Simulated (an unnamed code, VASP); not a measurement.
This is a calculation of Sb for the unnamed code.

input.yaml

```yaml
crystal:
  lattice:
    - [3.16, 0.0, 0.0]
    - [0.0, 3.16, 0.0]
    - [0.0, 0.0, 3.16]
  atoms:
    - { symbol: Sb, position: [0.0, 0.0, 0.0] }
hamiltonian:
  xc: { exchange: r2scan, correlation: r2scan, exx: { coeff: 0.5 } }
  pseudopotentials: { kind: paw }
kpoints:
  mp_grid: { grid: [5, 5, 5] }
scf:
  occupations: { method: fermi_dirac, width: 0.05 }
output:
  forces: true
  stress: true
  eigenvalues: true
```

Potentials or basis: unnamed-code PAW.

Launch:

```bash
$ dft run input.yaml --threads 2 --pin off --max-ram 5632MiB --backend cpu --events-out ev --progress --plain --runs-dir out
```

Task: Set up the same calculation for VASP 6.6.1. Potentials there: VASP PAW PBE potentials, release 64 (Sb).

Result: As run (the cutoff follows the program's own potentials):

The input POSCAR:

```
Sb
1.0
    3.1600000000      0.0000000000      0.0000000000
    0.0000000000      3.1600000000      0.0000000000
    0.0000000000      0.0000000000      3.1600000000
Sb
1
Direct
    0.0000000000      0.0000000000      0.0000000000
```

INCAR.step1

```
  PREC = Accurate
  ENCUT = 500
  EDIFF = 1E-5
  ISMEAR = -1
  SIGMA = 0.05
  LREAL = False
  LASPH = True
  NELM = 300
  ALGO = All
  ISIF = 2
  LWAVE = True
  GGA = PE
  NBANDS = 8
  GGA_COMPAT = False
  ISEARCH = 1
  KPAR = 4
```

The input INCAR.step2:

```
  PREC = Accurate
  ENCUT = 500
  EDIFF = 1E-6
  ISMEAR = -1
  SIGMA = 0.05
  LREAL = False
  LASPH = True
  NELM = 300
  ALGO = All
  ISIF = 2
  LWAVE = False
  LCHARG = True
  METAGGA = R2SCAN
  LHFCALC = True
  AEXX = 0.5
  LMIXTAU = True
  PRECFOCK = Normal
  LVHAR = True
  ISTART = 1
  NBANDS = 8
  GGA_COMPAT = False
  ISEARCH = 1
  KPAR = 4
```

Contents of KPOINTS:

```
Automatic mesh
0
Gamma
  5 5 5
```

Potentials or basis: VASP PAW PBE potentials, release 64 (Sb).

Command:

```console
$ cat potpaw_PBE.64/Sb/POTCAR > POTCAR
$ cp INCAR.step1 INCAR
$ mpirun -np 4 vasp_std > vasp.out
$ cp INCAR.step2 INCAR
$ mpirun -np 4 vasp_std > vasp.out
```

Both were run:

|  | VASP | unnamed code | unnamed code less VASP |
| --- | --- | --- | --- |
| gap on the k mesh at the Fermi level (eV) | none | none | - |
| pressure (GPa) | -9.7 | -6.3 | +3.35 |

VASP's potentials were made for PBE, not for r2SCAN-based global hybrid. A gap of «none» marks a metal or a gap that the smearing closes. VASP's potentials hold 5 valence electrons a cell and the unnamed code's 15, so a difference there can come from the potentials and not from the codes.

The k mesh is coarse, so the values compare programs but aren't converged. Neither program's run includes spin-orbit coupling.

Run times:

- unnamed code: 16 s of wall time on 2 threads of an Intel Xeon Platinum 8259CL (Skylake/Cascade Lake), started by `dft run input.yaml --threads 2 --pin off --max-ram 5632MiB --backend cpu --events-out ev --progress --plain --runs-dir out`.

Each time is that of a single run on a shared host, so it is rough. A run may also have computed things that aren't shown. The unnamed code was a development build. These times show the scale of the cost.
